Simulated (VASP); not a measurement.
Here is a VASP 6.6.1 calculation.

Contents of INCAR:

```
SYSTEM = Al15TeN15
PREC = Accurate
ENCUT = 520
EDIFF = 1E-6
ISMEAR = -1
SIGMA = 0.01
LREAL = Auto
LASPH = .True.
NELM = 200
ALGO = Normal
ISIF = 2
LWAVE = .False.
LCHARG = .False.
ISPIN = 2
MAGMOM = 0 0 0 0 0 0 0 0 0 0 0 0 0 0 0 0.26 0 0 0.04 0.17 0 0 0 0.18 0 0 0 0 0 0 0
LORBIT = 11
NUPDOWN = 1.0
GGA = PE
NELECT = 127.0
NBANDS = 88
GGA_COMPAT = .False.
```

Contents of KPOINTS:

```
regular mesh
0
Gamma
  1 1 1
  0 0 0
```

File POSCAR:

```
Al15TeN15
1.0
    6.2595139128      0.0000000578      0.0000000000
   -3.1297570064      5.4208980350      0.0000000000
    0.0000000000      0.0000000000     10.0348065929
Al Te N
15 1 15
Direct
    0.3284327537      0.1726244431      0.2197879856
    0.3400294653      0.1612511710      0.7526487414
    0.1664579807      0.3348045766      0.9852503292
    0.3332904382      0.6696809017      0.2478261013
    0.1546520960      0.8011249286      0.5096711147
    0.3403168555      0.6592735377      0.7526170583
    0.1677122502      0.8281373614      0.9978331690
    0.8319720722      0.1681911310      0.2479219026
    0.7005551656      0.3468161874      0.5096964666
    0.8424802804      0.1612038231      0.7523926798
    0.6730216314      0.3333192599      0.9977906115
    0.8339602311      0.6677090737      0.2522152356
    0.6666003798      0.8348370474      0.4997651102
    0.8366969936      0.6641592484      0.7530195738
    0.6692133793      0.8320778437      1.0020319460
    0.2631727535      0.2382404280      0.4621226926
    0.1604010238      0.3404179694      0.1747929833
    0.3379138167      0.1631993128      0.9449512319
    0.1747999479      0.3275194512      0.7201997927
    0.3472940458      0.6966520663      0.4324527972
    0.1638016388      0.8300864678      0.1851998066
    0.3412086759      0.6746326896      0.9413219427
    0.1706469101      0.8203536635      0.6976376932
    0.8061182041      0.1546588201      0.4326714685
    0.6713102357      0.3376228175      0.1852714011
    0.8264921724      0.1599269985      0.9410355125
    0.6804188101      0.3299893023      0.6976220772
    0.8322423815      0.6691514438      0.4422725454
    0.6700246407      0.8317076473      0.1887062286
    0.8339153319      0.6670157485      0.9401628319
    0.6731255698      0.8280988887      0.6909096207
```

Potentials or basis: VASP PAW PBE potentials, release 64 (Al, Te, N).

Run with:

```bash
$ cat potpaw_PBE.64/Al/POTCAR potpaw_PBE.64/Te/POTCAR potpaw_PBE.64/N/POTCAR > POTCAR
$ mpirun -np 1 vasp_gam > vasp.out
```

Predict the largest force.

2.326 eV/Å.

Forces in eV/Å, atoms in the order of the input:
```
Al   0.240 -0.118 -0.960
Al  -0.042  0.005 -0.317
Al  -0.159  0.080 -0.500
Al   0.116  0.062 -0.348
Al  -0.325 -0.523 -0.144
Al   0.068 -0.232 -0.269
Al  -0.004  0.112 -0.392
Al  -0.017 -0.130 -0.365
Al   0.289  0.547 -0.144
Al   0.245  0.051 -0.257
Al  -0.101 -0.050 -0.379
Al   0.131 -0.091 -0.543
Al  -0.474  0.267 -0.386
Al   0.227 -0.129 -0.398
Al  -0.246  0.144 -0.453
Te  -0.318  0.169  1.274
N   -0.137  0.115  0.238
N    0.189 -0.110  0.555
N   -0.244  0.087  1.421
N   -0.165  0.687 -0.306
N   -0.267  0.308  0.420
N    0.248 -0.029  0.324
N   -0.170  0.166  0.238
N   -0.655 -0.190 -0.288
N   -0.406  0.062  0.426
N    0.170 -0.190  0.335
N   -0.205  0.094  0.221
N    2.007 -1.173  0.090
N    0.047 -0.039  0.604
N    0.222 -0.124  0.304
N   -0.265  0.173  0.000
```

Caveat: the k points lie up to 1.16 Å⁻¹ apart, too coarse for converged energies, forces and pressures; the cell carries a net charge on a neutralising background, which shifts energy and pressure; the total moment is fixed, so each spin has its own Fermi level and the state may be an excited one.

The PBE single point behind this (31 atoms in its input) took 2.3 min (wall time) on one MPI rank of Intel Xeon 8481C. The host was shared with other jobs.
